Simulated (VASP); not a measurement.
I: single point with LDA

I:

```xyz
1
Lattice="-2.1047 2.1047 2.1047 2.1047 -2.1047 2.1047 2.1047 2.1047 -2.1047" Properties=species:S:1:pos:R:3 pbc="T T T"
I     0.0000    0.0000    0.0000
```

```yaml
Program: VASP 6.6.1
Task: single point
Functional: LDA
Potentials_or_basis: VASP PAW LDA potentials, release 64 (I)
Cutoff: 500 eV
k_mesh: 14 × 14 × 14
Occupations: fermi-dirac, width 0.03 eV
Spin: no spin polarisation
```

```
Pressure               : -4.0 GPa
Band gap on the k mesh : zero (an odd number of electrons rules out a gap without spin polarisation)
```

Levels at points of the mesh, in eV from the Fermi level:
```
           k point  band 2  band 3  band 4  band 5  band 6  band 7
(0.00, 0.00, 0.00)    0.73    0.73    0.73    6.47    9.74    9.74
(0.50, 0.00, 0.00)   -4.22   -0.78    0.43    5.65    7.19   12.60
(0.50, 0.50, 0.50)   -2.47   -2.47   -2.47    4.52    4.52   15.74
```

Run time: 16 s on 1 thread of Intel Xeon 8481C, with other jobs on the host, peak memory 0.16 GiB.

Caveat: the cell stands under tension; spin-orbit coupling is left out, which moves the levels of the heavy elements; an odd number of electrons without spin polarisation forces a metal; a magnetic or distorted state may lie lower.
